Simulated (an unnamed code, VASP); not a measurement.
**Sb2Mo: VASP beside the unnamed code**

```
CELL_PARAMETERS angstrom
3.98560 0.00000 0.00000
-1.99280 3.45163 0.00000
0.00000 0.00000 6.37696
ATOMIC_POSITIONS crystal
Mo 0.00000 0.00000 0.00000
Sb 0.33333 0.66667 0.25000
Sb 0.66667 0.33333 0.75000
```

Alike in both runs: task relaxation of cell and atoms; functional PBE; k mesh 12 × 12 × 7; occupations fermi-dirac, width 0.03 eV; no spin polarisation.

```csv
,VASP,unnamed code
version,VASP 6.6.1,unnamed code
potentials or method,"VASP PAW PBE potentials, release 64 (Mo_sv, Sb)","PAW with the unnamed code's default frozen-core files, scalar-relativistic"
plane-wave cutoff (eV),600,420
valence electrons in the cell,24,44
```

|  | VASP | unnamed code | unnamed code less VASP |
| --- | --- | --- | --- |
| relaxed volume (Å³/atom) | 22.58 | 22.62 | +0.041 |
| relaxed cell length with the largest relative difference (Å) | 6.460 | 6.471 | +0.0102 |

VASP's potentials hold 24 valence electrons a cell and the unnamed code's 44, so a difference there can come from the potentials and not from the codes.

Spin-orbit coupling is off throughout. Noted on VASP's run: the volume moved by over 15 %.
